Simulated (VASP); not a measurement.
# SnSe2 (Fm-3m) in VASP: further runs, part 2 of 2

VASP 6.6.1.

### 3 Single point, HSE06

File POSCAR:

```
SnSe2
1.0
    0.0000000000      3.4068553702      3.4068553702
    3.4068553702      0.0000000000      3.4068553702
    3.4068553702      3.4068553702      0.0000000000
Sn Se
1 2
Direct
    0.0000000000      0.0000000000      0.0000000000
    0.2500000000      0.2500000000      0.2500000000
    0.7500000000      0.7500000000      0.7500000000
```

File INCAR.step1:

```
PREC     = Accurate       # precision mode
ENCUT    = 520            # plane-wave cutoff, eV
EDIFF    = 1E-5           # SCF threshold, eV
ISMEAR   = -1             # smearing method
SIGMA    = 0.02           # smearing width, eV
LREAL    = False          # projectors in reciprocal space
LASPH    = True           # aspherical terms in the spheres
NELM     = 100            # most SCF steps
ALGO     = Normal         # electronic algorithm
ISIF     = 2              # what is computed and relaxed
LWAVE    = True           # write WAVECAR
LCHARG   = False          # write CHGCAR
NBANDS   = 20             # bands
GGA      = PE             # functional
```

File INCAR.step2:

```
PREC     = Accurate       # precision mode
ENCUT    = 520            # plane-wave cutoff, eV
EDIFF    = 1E-7           # SCF threshold, eV
ISMEAR   = -1             # smearing method
SIGMA    = 0.02           # smearing width, eV
LREAL    = False          # projectors in reciprocal space
LASPH    = True           # aspherical terms in the spheres
NELM     = 100            # most SCF steps
ALGO     = Normal         # electronic algorithm
ISIF     = 2              # what is computed and relaxed
LWAVE    = False          # write WAVECAR
LCHARG   = False          # write CHGCAR
GGA      = PE             # functional
LHFCALC  = True           # exact exchange
HFSCREEN = 0.2079         # screening, 1/A
PRECFOCK = Normal       
NBANDS   = 20             # bands
ISTART   = 1
```

File KPOINTS:

```
Automatic mesh
0
Gamma
  4 4 4
```

Potentials or basis: VASP PAW PBE potentials, release 64 (Sn_d, Se).

Launch:

```console
cat potpaw_PBE.64/Sn_d/POTCAR potpaw_PBE.64/Se/POTCAR > POTCAR
cp INCAR.step1 INCAR
mpirun -np 1 vasp_std > vasp.out
cp INCAR.step2 INCAR
mpirun -np 1 vasp_std > vasp.out
```

OUTCAR:

```text
PREC = Accurate
   ENCUT = 520
   EDIFF = 1E-7
   ISMEAR = -1
   LREAL = False
   LASPH = True
   NELM = 100
   ISIF = 2
   GGA = PE
   LHFCALC = True
   HFSCREEN = 0.2079
   PRECFOCK = Normal
   ISTART = 1

 ion  position               nearest neighbor table
   1  0.000  0.000  0.000-   3 2.95   3 2.95   3 2.95   2 2.95   2 2.95   2 2.95   3 2.95   2 2.95

   2  0.250  0.250  0.250-   1 2.95   1 2.95   1 2.95   1 2.95
   3  0.750  0.750  0.750-   1 2.95   1 2.95   1 2.95   1 2.95

  LATTYP: Found a face centered cubic cell.
 ALAT       =     6.8137107404

  Lattice vectors:

 A1 = (   0.0000000000,   3.4068553702,   3.4068553702)
 A2 = (   3.4068553702,   0.0000000000,   3.4068553702)
 A3 = (   3.4068553702,   3.4068553702,   0.0000000000)

Analysis of symmetry for initial positions (statically):
=====================================================================
 Subroutine PRICEL returns:
 Original cell was already a primitive cell.

[... 155 lines left out ...]
  ext. energy  EPLUGINS =         0.00000000
  ---------------------------------------------------
  free energy    TOTEN  =       -12.69605050 eV

  energy without entropy =      -12.68793800  energy(sigma->0) =      -12.69199425

 E-fermi :   4.4412     XC(G=0):  -7.8653

 val. band max:        4.2412563717   @ k =  -0.2500   0.5000   0.2500
 cond. band min:       4.4564888076   @ k =   0.5000   0.5000   0.0000
 fundamental gap:      0.2152324359
 Fermi energy:         4.4411906534

 k-point     1 :       0.0000    0.0000    0.0000
  band No.  band energies     occupation
      1     -19.6034      2.00000
      2     -19.6034      2.00000
      3     -19.6034      2.00000
      4     -19.5794      2.00000
      5     -19.5794      2.00000
      6     -11.2758      2.00000
[... 173 lines left out ...]
     19      14.0164      0.00000
     20      14.0164      0.00000

------------------------ aborting loop because EDIFF is reached ----------------------------------------

  FORCE on cell =-STRESS in cart. coord.  units (eV):
  Direction    XX          YY          ZZ          XY          YZ          ZX
  --------------------------------------------------------------------------------------
  -------------------------------------------------------------------------------------
  Total       -0.6024961     -0.6024961     -0.6024961     -0.0000000     -0.0000000      0.0000000
  in kB      -12.2060101    -12.2060101    -12.2060101     -0.0000000     -0.0000000      0.0000000
  external PRESSURE =     -12.2060101 kB  Pullay stress =       0.0000000 kB

 VOLUME and BASIS-vectors are now :
 -----------------------------------------------------------------------------
  energy-cutoff  :      520.00
  volume of cell :       79.08
      direct lattice vectors                 reciprocal lattice vectors
     0.000000000  3.406855370  3.406855370    -0.146762908  0.146762908  0.146762908
     3.406855370  0.000000000  3.406855370     0.146762908 -0.146762908  0.146762908
     3.406855370  3.406855370  0.000000000     0.146762908  0.146762908 -0.146762908

 POSITION                                       TOTAL-FORCE (eV/Angst)
 -----------------------------------------------------------------------------------
      0.00000      0.00000      0.00000        -0.000000     -0.000000     -0.000000
      1.70343      1.70343      1.70343        -0.000000     -0.000000     -0.000000
      5.11028      5.11028      5.11028         0.000000      0.000000      0.000000
 -----------------------------------------------------------------------------------
    total drift:                                0.000000      0.000001      0.000000

  FREE ENERGIE OF THE ION-ELECTRON SYSTEM (eV)
  ---------------------------------------------------
  free  energy   TOTEN  =       -12.6960505028 eV

  energy  without entropy=      -12.6879379990  energy(sigma->0) =      -12.69199425
```

OUTCAR.step1:

```text
PREC = Accurate
   ENCUT = 520
   EDIFF = 1E-5
   ISMEAR = -1
   LREAL = False
   LASPH = True
[... 389 lines left out ...]
      0.00000      0.00000      0.00000        -0.000000     -0.000000     -0.000000
      1.70343      1.70343      1.70343         0.000000      0.000000      0.000000
      5.11028      5.11028      5.11028         0.000000      0.000000     -0.000000
 -----------------------------------------------------------------------------------
    total drift:                               -0.000000      0.000000      0.000000

  FREE ENERGIE OF THE ION-ELECTRON SYSTEM (eV)
  ---------------------------------------------------
  free  energy   TOTEN  =       -10.5226042912 eV

  energy  without entropy=      -10.5071493091  energy(sigma->0) =      -10.51487680
```

Wall time 34 min (1 thread of AMD EPYC 7R13 (Zen 3), shared host); peak memory 0.3 GiB.

Results:

```yaml
Free_energy: -12.6961 eV
Pressure: -1.2 GPa
Band_gap_on_the_k_mesh: zero (bands 13 and 14 overlap by 2.13 eV)
```

Levels at points of the mesh, in eV from the Fermi level:
```csv
k point,band 11,band 12,band 13,band 14,band 15,band 16
"(0.00, 0.00, 0.00)",-3.43,-1.87,-1.87,-1.87,2.32,2.32
"(0.50, 0.00, 0.00)",-3.40,-2.54,-2.54,1.32,4.59,4.59
"(0.50, 0.50, 0.00)",-1.27,0.02,0.02,0.61,3.00,5.99
```

Caveat: the k points lie up to 0.40 Å⁻¹ apart, too coarse for converged energies and pressures of a metal; the structure was generated, so it needn't be the stable form of SnSe2; the PAW data sets were made with another functional, which shifts forces and pressure a little; spin-orbit coupling is left out, which moves the levels of the heavy elements.

### 4 Single point, PBE-based screened hybrid with 35 % exact exchange

POSCAR is that of step 3.

File INCAR.step1:

```
SYSTEM = SnSe2
PREC = Accurate ; ENCUT = 520
EDIFF = 1E-5 ; ISMEAR = -1
SIGMA = 0.02 ; LREAL = .FALSE.
LASPH = .TRUE. ; NELM = 100
ALGO = Normal ; ISIF = 2
LWAVE = .TRUE. ; LCHARG = .FALSE.
GGA = PE ; NBANDS = 20
```

File INCAR.step2:

```
SYSTEM = SnSe2
PREC = Accurate ; ENCUT = 520
EDIFF = 1E-6 ; ISMEAR = -1
SIGMA = 0.02 ; LREAL = .FALSE.
LASPH = .TRUE. ; NELM = 100
ALGO = Normal ; ISIF = 2
LWAVE = .FALSE. ; LCHARG = .FALSE.
GGA = PE ; LHFCALC = .TRUE.
AEXX = 0.35 ; HFSCREEN = 0.3
PRECFOCK = Normal ; ISTART = 1
NBANDS = 20
```

File KPOINTS:

```
Automatic mesh
0
G
  4 4 4
  0 0 0
```

Potentials or basis: VASP PAW PBE potentials, release 64 (Sn_d, Se).

Launch:

```console
cat potpaw_PBE.64/Sn_d/POTCAR potpaw_PBE.64/Se/POTCAR > POTCAR
cp INCAR.step1 INCAR
mpirun -np 1 vasp_std > vasp.out
cp INCAR.step2 INCAR
mpirun -np 1 vasp_std > vasp.out
```

OUTCAR:

```text
SYSTEM = SnSe2
   PREC = Accurate
   ENCUT = 520
   EDIFF = 1E-6
   ISMEAR = -1
   LREAL = .FALSE.
   LASPH = .TRUE.
   NELM = 100
   ISIF = 2
   GGA = PE
   LHFCALC = .TRUE.
   AEXX = 0.35
   HFSCREEN = 0.3
   PRECFOCK = Normal
   ISTART = 1

 ion  position               nearest neighbor table
   1  0.000  0.000  0.000-   3 2.95   3 2.95   3 2.95   2 2.95   2 2.95   2 2.95   3 2.95   2 2.95

   2  0.250  0.250  0.250-   1 2.95   1 2.95   1 2.95   1 2.95
   3  0.750  0.750  0.750-   1 2.95   1 2.95   1 2.95   1 2.95

  LATTYP: Found a face centered cubic cell.
 ALAT       =     6.8137107404

  Lattice vectors:

 A1 = (   0.0000000000,   3.4068553702,   3.4068553702)
 A2 = (   3.4068553702,   0.0000000000,   3.4068553702)
 A3 = (   3.4068553702,   3.4068553702,   0.0000000000)

Analysis of symmetry for initial positions (statically):
=====================================================================
 Subroutine PRICEL returns:
[... 157 lines left out ...]
  ext. energy  EPLUGINS =         0.00000000
  ---------------------------------------------------
  free energy    TOTEN  =       -13.01200346 eV

  energy without entropy =      -13.00612282  energy(sigma->0) =      -13.00906314

 E-fermi :   4.3952     XC(G=0):  -7.4255

 val. band max:        4.3871512430   @ k =   0.5000   0.5000   0.0000
 cond. band min:       4.4507366947   @ k =   0.5000   0.2500   0.0000
 fundamental gap:      0.0635854517
 Fermi energy:         4.3951979003

 k-point     1 :       0.0000    0.0000    0.0000
  band No.  band energies     occupation
      1     -20.3920      2.00000
      2     -20.3920      2.00000
      3     -20.3920      2.00000
      4     -20.3644      2.00000
      5     -20.3644      2.00000
      6     -11.7095      2.00000
[... 173 lines left out ...]
     19      14.0742      0.00000
     20      14.0742      0.00000

------------------------ aborting loop because EDIFF is reached ----------------------------------------

  FORCE on cell =-STRESS in cart. coord.  units (eV):
  Direction    XX          YY          ZZ          XY          YZ          ZX
  --------------------------------------------------------------------------------------
  -------------------------------------------------------------------------------------
  Total       -0.9288703     -0.9288703     -0.9288703      0.0000000      0.0000000      0.0000000
  in kB      -18.8180474    -18.8180474    -18.8180474      0.0000000      0.0000000      0.0000000
  external PRESSURE =     -18.8180474 kB  Pullay stress =       0.0000000 kB

 VOLUME and BASIS-vectors are now :
 -----------------------------------------------------------------------------
  energy-cutoff  :      520.00
  volume of cell :       79.08
      direct lattice vectors                 reciprocal lattice vectors
     0.000000000  3.406855370  3.406855370    -0.146762908  0.146762908  0.146762908
     3.406855370  0.000000000  3.406855370     0.146762908 -0.146762908  0.146762908
     3.406855370  3.406855370  0.000000000     0.146762908  0.146762908 -0.146762908

 POSITION                                       TOTAL-FORCE (eV/Angst)
 -----------------------------------------------------------------------------------
      0.00000      0.00000      0.00000        -0.000000     -0.000000     -0.000000
      1.70343      1.70343      1.70343        -0.000000     -0.000000     -0.000000
      5.11028      5.11028      5.11028         0.000000      0.000000      0.000000
 -----------------------------------------------------------------------------------
    total drift:                               -0.000000     -0.000000     -0.000000

  FREE ENERGIE OF THE ION-ELECTRON SYSTEM (eV)
  ---------------------------------------------------
  free  energy   TOTEN  =       -13.0120034628 eV

  energy  without entropy=      -13.0061228186  energy(sigma->0) =      -13.00906314
```

It took 22 min on 1 thread of AMD EPYC 7R13 (Zen 3), shared host; peak memory 0.3 GiB.

Results:

```
Free energy            : -13.0120 eV
Pressure               : -1.9 GPa
Band gap on the k mesh : zero (bands 13 and 14 overlap by 2.13 eV)
```

Levels at points of the mesh, in eV from the Fermi level:
```tsv
k point	band 11	band 12	band 13	band 14	band 15	band 16
(0.00, 0.00, 0.00)	-3.48	-1.89	-1.89	-1.89	2.35	2.35
(0.50, 0.00, 0.00)	-3.42	-2.56	-2.56	1.34	4.65	4.65
(0.50, 0.50, 0.00)	-1.24	-0.01	-0.01	0.61	3.08	6.09
```

Caveat: the k points lie up to 0.40 Å⁻¹ apart, too coarse for converged energies and pressures of a metal; the structure was generated, so it needn't be the stable form of SnSe2; the PAW data sets were made with another functional, which shifts forces and pressure a little; spin-orbit coupling is left out, which moves the levels of the heavy elements.

### 5 Overview

| level | spin | grid for exact exchange (PRECFOCK) | share of exact exchange | screening parameter | gap on the mesh (eV) | pressure (GPa) |
| --- | --- | --- | --- | --- | --- | --- |
| PBE | collinear | - | - | - | none | 1.6 |
| HSE06 | off | Normal | 0.25 | 0.2079 1/Å | none | -1.2 |
| PBE-based screened hybrid with 35 % exact exchange | off | Normal | 0.35 | 0.3 1/Å | none | -1.9 |

Alike in all rows: task single point; potentials or basis VASP PAW PBE potentials, release 64 (Sn_d, Se); cell as given; k mesh 4 × 4 × 4; cutoff (eV) 520; smearing fermi-dirac 0.02 eV.

Caveats: all runs use coarse meshes; the structure was generated, so it needn't be the stable form of SnSe2; spin-orbit coupling is left out, which moves the levels of the heavy elements; the PAW data sets were made with another functional, which shifts forces and pressure a little (at least some runs); a moment this small can come from the mesh or the smearing (at least some runs).

Total energies depend on the potentials used, so only differences within one code and one set of settings carry meaning.

The gap in the log of VASP goes by the Fermi energy; the results here count the filled bands.